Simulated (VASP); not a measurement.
Here is a VASP 6.6.1 calculation.

Contents of INCAR:

```
SYSTEM = SiSn2Ge3
  PREC = Accurate
  ENCUT = 600
  EDIFF = 1E-6
  ISMEAR = 0
  SIGMA = 0.1
  LREAL = .FALSE.
  LASPH = .TRUE.
  NELM = 60
  ALGO = Normal
  ISIF = 3
  LWAVE = .FALSE.
  LCHARG = .FALSE.
  GGA = PE
  IBRION = 2
  NSW = 90
  EDIFFG = -0.04
```

KPOINTS

```
Automatic mesh
0
G
  6 6 2
  0 0 0
```

File POSCAR:

```
SiSn2Ge3
1.0
    4.7300338800      0.0000000000      0.0000000000
   -2.3650169400      4.0963295000      0.0000000000
    0.0000000000      0.0000000000      7.5896836200
Si Sn Ge
1 2 3
Direct
    0.0000000000      0.0000000000      0.0000000000
    0.3333333300      0.6666666700      0.2557500000
    0.6666666700      0.3333333300      0.7442500000
    0.3333333300      0.6666666700      0.6460000300
    0.6666666700      0.3333333300      0.3539999700
    0.0000000000      0.0000000000      0.5000000000
```

Potentials or basis: VASP PAW PBE potentials, release 64 (Si, Sn_d, Ge_d).

Launch:

```bash
$ cat potpaw_PBE.64/Si/POTCAR potpaw_PBE.64/Sn_d/POTCAR potpaw_PBE.64/Ge_d/POTCAR > POTCAR
$ mpirun -np 1 vasp_std > vasp.out
```

(1) Estimate the space group after relaxing (to 0.1 Å).

(2) Predict the relaxed cell.

(3) Predict the relaxed volume.

## Answers

(1) P-3m1 (No. 164).

(2) a = 4.818 Å, b = 4.818 Å, c = 6.477 Å, α = 90.00°, β = 90.00°, γ = 120.00°.

(3) 21.70 Å³/atom.

Caveat: the k points lie up to 0.49 Å⁻¹ apart in the final cell, too coarse for converged energies and pressures of a metal.

Run time: the PBE cell relaxation behind this (6 atoms in its input) took 8.1 min of wall time on one MPI rank of Intel Xeon 6975P-C (Granite Rapids). The host was shared with other jobs, which can slow a run.
